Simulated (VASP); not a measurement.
# BN (Imm2) in VASP: single point with r2SCAN

Aim: the single point of BN with r2SCAN.

Everything below comes from runs of VASP 6.6.1. Logs are shortened: lines on timing, memory, paths and dates and some standing lists are left out, and cuts for length are marked.

### Step 1. The cell of the first run

It takes space group Imm2 (No. 44, orthorhombic). The conventional cell has a = 2.552 Å, b = 2.552 Å, c = 3.610 Å, α = 90.00°, β = 90.00°, γ = 90.00°. B (site symmetry mm2) has 4 N at 1.54 to 1.58 Å within 2.1 Å. Within 2.1 Å of N (site symmetry mm2) lie 4 B at 1.54 to 1.58 Å.

### Step 2. Single point, r2SCAN (all B atoms moved +0.037 Å, as atom 1 along Cartesian [0 0 1])

POSCAR

```
BN
1.0
    0.0000000000      1.8048137558      1.8048137558
    1.8048137558      0.0000000000      1.8048137558
    1.8048137558      1.8048137558      0.0000000000
B N
1 1
Direct
    0.0103888836      0.0103888836     -0.0103888836
    0.7500000000      0.7500000000      0.7500000000
```

INCAR.step1

```
SYSTEM = BN
ALGO = Normal
EDIFF = 1E-5
ENCUT = 1460
GGA = PE
GGA_COMPAT = .False.
ISMEAR = 0
LASPH = .True.
LCHARG = .False.
LREAL = .False.
LWAVE = .True.
NBANDS = 11
NELM = 120
PREC = Accurate
SIGMA = 0.05
```

INCAR.step2

```
SYSTEM = BN
ALGO = Normal
EDIFF = 1E-6
ENCUT = 1460
GGA_COMPAT = .False.
ISIF = 2
ISMEAR = 0
ISTART = 1
LASPH = .True.
LCHARG = .False.
LMIXTAU = .True.
LREAL = .False.
LWAVE = .False.
METAGGA = R2SCAN
NBANDS = 11
NELM = 120
PREC = Accurate
SIGMA = 0.05
```

KPOINTS

```
k-points
0
Gamma
  12 12 12
  0 0 0
```

Potentials or basis: VASP PAW PBE potentials, release 64 (B_h, N_h).

Started as:

```sh
cat potpaw_PBE.64/B_h/POTCAR potpaw_PBE.64/N_h/POTCAR > POTCAR
cp INCAR.step1 INCAR
mpirun -np 1 vasp_std > vasp.out
cp INCAR.step2 INCAR
mpirun -np 1 vasp_std > vasp.out
```

OUTCAR:

```text
SYSTEM = BN
   EDIFF = 1E-6
   ENCUT = 1460
   ISIF = 2
   ISMEAR = 0
   ISTART = 1
   LASPH = .True.
   LREAL = .False.
   METAGGA = R2SCAN
   NELM = 120
   PREC = Accurate

 ion  position               nearest neighbor table
   1  0.010  0.010  0.990-
   2  0.750  0.750  0.750-

  LATTYP: Found a face centered cubic cell.
 ALAT       =     3.6096275116

  Lattice vectors:

 A1 = (   0.0000000000,   1.8048137558,   1.8048137558)
 A2 = (   1.8048137558,   0.0000000000,   1.8048137558)
 A3 = (   1.8048137558,   1.8048137558,   0.0000000000)

Analysis of symmetry for initial positions (statically):
=====================================================================
 Subroutine PRICEL returns:
 Original cell was already a primitive cell.

 Routine SETGRP: Setting up the symmetry group for a
 face centered cubic supercell.

 Subroutine GETGRP returns: Found  4 space group operations
 (whereof  4 operations were pure point group operations)
 out of a pool of 48 trial point group operations.

The static configuration has the point symmetry C_2v.

Analysis of symmetry for dynamics (positions and initial velocities):
=====================================================================
 Subroutine PRICEL returns:
 Original cell was already a primitive cell.

 Routine SETGRP: Setting up the symmetry group for a
 face centered cubic supercell.

 Subroutine GETGRP returns: Found  4 space group operations
 (whereof  4 operations were pure point group operations)
 out of a pool of 48 trial point group operations.

The dynamic configuration has the point symmetry C_2v.

 Subroutine INISYM returns: Found  4 space group operations
 (whereof  4 operations are pure point group operations),
 and found     1 'primitive' translations

----------------------------------------------------------------------------------------

                                     Primitive cell

  volume of cell :      11.7578

  direct lattice vectors                    reciprocal lattice vectors
     0.000000000  1.804813756  1.804813756    -0.277036896  0.277036896  0.277036896
     1.804813756  0.000000000  1.804813756     0.277036896 -0.277036896  0.277036896
     1.804813756  1.804813756  0.000000000     0.277036896  0.277036896 -0.277036896

  length of vectors
     2.552392091  2.552392091  2.552392091     0.479841979  0.479841979  0.479841979

  position of ions in fractional coordinates (direct lattice)
     0.010388884  0.010388884  0.989611116
     0.750000000  0.750000000  0.750000000

  ion indices of the primitive-cell ions
   primitive index   ion index
                 1           1
                 2           2

----------------------------------------------------------------------------------------

 KPOINTS: k-points

Automatic generation of k-mesh.
 Grid dimensions read from file:
 generate k-points for:   12   12   12

 Generating k-lattice:

  Cartesian coordinates                     Fractional coordinates (reciprocal lattice)
    -0.023086408  0.023086408  0.023086408     0.083333333  0.000000000  0.000000000
     0.023086408 -0.023086408  0.023086408     0.000000000  0.083333333  0.000000000
     0.023086408  0.023086408 -0.023086408     0.000000000  0.000000000  0.083333333

  Length of vectors
     0.039986832  0.039986832  0.039986832

  Shift w.r.t. Gamma in fractional coordinates (k-lattice)
     0.000000000  0.000000000  0.000000000

 Subroutine IBZKPT returns following result:
 ===========================================

 Found    280 irreducible k-points:

 Following reciprocal coordinates:
            Coordinates               Weight
  0.000000  0.000000  0.000000      1.000000
  0.083333  0.000000  0.000000      4.000000
  0.000000  0.000000  0.083333      4.000000
  0.166667  0.000000  0.000000      4.000000
  0.000000  0.000000  0.166667      4.000000
  0.250000  0.000000  0.000000      4.000000
[... 16 lines left out ...]
  0.083333  0.083333 -0.166667      4.000000
  0.333333  0.083333  0.000000      4.000000
 [... further k-points ...]
   k-points           NKPTS =    280   k-points in BZ     NKDIM =    280   number of bands    NBANDS=     11
   number of dos      NEDOS =    301   number of ions     NIONS =      2
   total plane-waves  NPLWV =  32768
   dimension x,y,z NGX =    32 NGY =   32 NGZ =   32
   dimension x,y,z NGXF=    64 NGYF=   64 NGZF=   64
   ions per type =               1   1
   NGX,Y,Z   is equivalent  to a cutoff of  20.84, 20.84, 20.84 a.u.
   NGXF,Y,Z  is equivalent  to a cutoff of  41.69, 41.69, 41.69 a.u.
 SYSTEM =  BN
   PREC   = accura    normal or accurate (medium, high low for compatibility)
   ISTART =      1    job   : 0-new  1-cont  2-samecut
   ICHARG =      0    charge: 1-file 2-atom 10-const
   ISPIN  =      1    spin polarized calculation?
   LNONCOLLINEAR =      F non collinear calculations
   LSORBIT =      F    spin-orbit coupling
   LASPH  =      T    aspherical Exc in radial PAW
   ENCUT  = 1460.0 eV 107.31 Ry   10.36 a.u.   7.95  7.95  7.95*2*pi/ulx,y,z
   NELM   =    120;   NELMIN=  2; NELMDL=  0     # of ELM steps
   EDIFF  = 0.1E-05   stopping-criterion for ELM
   LREAL  =      F    real-space projection
   EDIFFG = 0.1E-04   stopping-criterion for IOM
   NSW    =      0    number of steps for IOM
   IBRION =     -1    ionic relax: 0-MD 1-quasi-New 2-CG
   NFREE  =      0    steps in history (QN), initial steepest desc. (CG)
   ISIF   =      2    stress and relaxation
   ISYM   =      2    0-nonsym 1-usesym 2-fastsym
   POTIM  = 0.5000    time-step for ionic-motion
   TEBEG  =    0.0;   TEEND  =   0.0 temperature during run
   PSTRESS=    0.0 pullay stress
   NELECT =       8.0000    total number of electrons
   NUPDOWN=      -1.0000    fix difference up-down
   EMIN   =  10.00;   EMAX   =-10.00  energy-range for DOS
   EFERMI =   0.00;   METHOD = LEGACY
   ISMEAR =     0;   SIGMA  =   0.05  broadening in eV -4-tet -1-fermi 0-gaus
   EFERMI_NEDOS =   21; number of points for ismear=-14 and -15
   IALGO  =     38    algorithm
   IMIX   =      4    mixing-type and parameters
     AMIX     =   0.40;   BMIX     =  1.00
     AMIX_MAG =   1.60;   BMIX_MAG =  1.00
  volume/ion in A,a.u.               =       5.88        39.67
  Fermi-wavevector in a.u.,A,eV,Ry     =   1.439889  2.720996 28.208703  2.073281
  Thomas-Fermi vector in A             =   2.558695
   LORBIT       =      0    0 simple, 1 ext, 2 COOP (PROOUT), +10 PAW based schemes
   METAGGA = R2SCAN    functional components
   LHFCALC =     F    Hartree Fock is set to
   AEXX    =    0.0000 exact exchange contribution
   IVDW    =     0    specifies the selected vdW correction
   LEPSILON=     F    determine dielectric tensor
   LRPA    =     F    only Hartree local field effects (RPA)
 non-spin polarized calculation
 Gauss-broadening in eV      SIGMA  =   0.05
  energy-cutoff  :     1460.00
  volume of cell :       11.76
 maximum number of plane-waves:      1524
   NGX = 15   NGY = 15   NGZ = 15

 number of electron       8.0000000 magnetization

 Free energy of the ion-electron system (eV)
  ---------------------------------------------------
  ext. energy  EPLUGINS =         0.00000000
  ---------------------------------------------------
  free energy    TOTEN  =       -19.18675605 eV

  energy without entropy =      -19.18675605  energy(sigma->0) =      -19.18675605

 E-fermi :   9.6316     XC(G=0): -13.7800

 val. band max:        9.3182336367   @ k =   0.0000   0.0000   0.0000
 cond. band min:      13.9651770405   @ k =   0.0000   0.5000   0.5000
 fundamental gap:      4.6469434038
 Fermi energy:         9.6315515362

 k-point     1 :       0.0000    0.0000    0.0000
  band No.  band energies     occupation
      1     -12.3502      2.00000
      2       8.6197      2.00000
      3       8.9981      2.00000
      4       9.3182      2.00000
      5      18.3109      0.00000
      6      18.5322      0.00000
      7      18.8546      0.00000
      8      20.1324      0.00000
      9      35.2009      0.00000
     10      37.7403      0.00000
     11      37.7473      0.00000

 k-point     2 :       0.0833    0.0000    0.0000
  band No.  band energies     occupation
      1     -12.1751      2.00000
      2       7.7947      2.00000
      3       8.7128      2.00000
      4       9.1233      2.00000
      5      18.5974      0.00000
      6      18.7363      0.00000
      7      19.1072      0.00000
      8      20.7798      0.00000
      9      34.9832      0.00000
     10      35.5326      0.00000
     11      35.6459      0.00000

 k-point     3 :       0.0000    0.0000    0.0833
  band No.  band energies     occupation
      1     -12.1743      2.00000
      2       8.1910      2.00000
      3       8.4431      2.00000
      4       8.9592      2.00000
      5      18.5482      0.00000
      6      18.8537      0.00000
      7      19.1429      0.00000
      8      20.6682      0.00000
      9      34.9788      0.00000
     10      35.6960      0.00000
     11      35.7446      0.00000

 k-point     4 :       0.1667    0.0000    0.0000
  band No.  band energies     occupation
      1     -11.6570      2.00000
      2       5.6780      2.00000
      3       8.2152      2.00000
      4       8.6515      2.00000
      5      19.0439      0.00000
      6      19.2528      0.00000
      7      19.8024      0.00000
      8      22.2398      0.00000
      9      33.8883      0.00000
     10      33.9628      0.00000
     11      34.4546      0.00000
[... 239 lines left out ...]
 k-point    22 :       0.0833    0.0000    0.2500
  band No.  band energies     occupation
      1     -10.9770      2.00000
      2       4.2629      2.00000
      3       7.2301      2.00000
      4       7.7481      2.00000
      5      18.6595      0.00000
      6      20.5323      0.00000
      7      20.8347      0.00000
      8      22.8550      0.00000
      9      30.7910      0.00000
     10      35.7192      0.00000
     11      36.0711      0.00000

 k-point    23 :       0.0833    0.0833   -0.1667
  band No.  band energies     occupation
      1     -10.9780      2.00000
      2       4.2361      2.00000
      3       6.9974      2.00000
      4       8.0375      2.00000
      5      18.7059      0.00000
      6      20.0591      0.00000
      7      21.2051      0.00000
      8      22.9792      0.00000
      9      30.7639      0.00000
     10      35.6980      0.00000
     11      35.8706      0.00000

 k-point    24 :       0.3333    0.0833    0.0000
  band No.  band energies     occupation
      1      -9.9758      2.00000
      2       1.5671      2.00000
      3       7.1161      2.00000
      4       7.1451      2.00000
      5      19.1792      0.00000
      6      21.0197      0.00000
      7      21.0257      0.00000
      8      24.0462      0.00000
      9      31.2348      0.00000
     10      35.3047      0.00000
     11      36.2260      0.00000

 [... further k-points ...]

------------------------ aborting loop because EDIFF is reached ----------------------------------------

  FORCE on cell =-STRESS in cart. coord.  units (eV):
  Direction    XX          YY          ZZ          XY          YZ          ZX
  --------------------------------------------------------------------------------------
  -------------------------------------------------------------------------------------
  Total        0.0044210      0.0044210     -0.0082257     -0.0306452      0.0000000      0.0000000
  in kB        0.6024322      0.6024322     -1.1208691     -4.1758573      0.0000000      0.0000000
  external PRESSURE =       0.0279985 kB  Pullay stress =       0.0000000 kB

 VOLUME and BASIS-vectors are now :
 -----------------------------------------------------------------------------
  energy-cutoff  :     1460.00
  volume of cell :       11.76
      direct lattice vectors                 reciprocal lattice vectors
     0.000000000  1.804813756  1.804813756    -0.277036896  0.277036896  0.277036896
     1.804813756  0.000000000  1.804813756     0.277036896 -0.277036896  0.277036896
     1.804813756  1.804813756  0.000000000     0.277036896  0.277036896 -0.277036896

 POSITION                                       TOTAL-FORCE (eV/Angst)
 -----------------------------------------------------------------------------------
      1.80481      1.80481      0.03750         0.000000      0.000000     -0.916128
      2.70722      2.70722      2.70722         0.000000      0.000000      0.916128
 -----------------------------------------------------------------------------------
    total drift:                               -0.000000     -0.000000      0.000153

  FREE ENERGIE OF THE ION-ELECTRON SYSTEM (eV)
  ---------------------------------------------------
  free  energy   TOTEN  =       -19.1867560528 eV

  energy  without entropy=      -19.1867560528  energy(sigma->0) =      -19.18675605
```

It took 3.7 min on 1 thread of Intel Xeon Platinum 8259CL at 2.50GHz (Skylake/Cascade Lake), shared host; peak memory 0.3 GiB.

Results:

```yaml
Free_energy: -19.1868 eV
Pressure: 0.0 GPa
Largest_force: 0.916 eV/Å
Band_gap_on_the_k_mesh: 4.65 eV (least direct gap 8.99 eV)
```

Forces on the atoms (eV/Å):
```
B    0.000  0.000 -0.916
N    0.000  0.000  0.916
```

Caveat: the cell differs from its parent crystal (all B atoms moved +0.037 Å, as atom 1 along Cartesian [0 0 1]); the PAW data sets were made with another functional, which shifts forces and pressure a little.
